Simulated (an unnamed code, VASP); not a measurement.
**One calculation of TiTe, two programs**

```
Ti Te
1.0
     0.00000    3.12512    3.12512
     3.12512    0.00000    3.12512
     3.12512    3.12512    0.00000
Ti Te
1 1
Cartesian
  0.0000 0.0000 0.0000
  1.5626 1.5626 1.5626
```

Alike in both runs: task electric field gradients; functional PBE; k mesh 10 × 10 × 10; occupations fermi-dirac, width 0.03 eV; non-collinear spin, spin-orbit coupling.

|  | VASP | unnamed code |
| --- | --- | --- |
| version | VASP 6.6.1 | unnamed code |
| potentials or method | VASP PAW PBE potentials, release 64 (Ti_sv, Te) | PAW with the unnamed code's default frozen-core files, fully relativistic files with spin-orbit coupling |
| plane-wave cutoff (eV) | 400 | 420 |
| valence electrons in the cell | 18 | 28 |

The unnamed code gave:

| Quantity | Value |
| --- | --- |
| pressure (GPa) | 0.0 |

**Question.** What did VASP give for the same quantities?

**Answer.** Pressure (GPa): -0.1.

VASP's potentials hold 18 valence electrons a cell and the unnamed code's 28, so a difference there can come from the potentials and not from the codes.
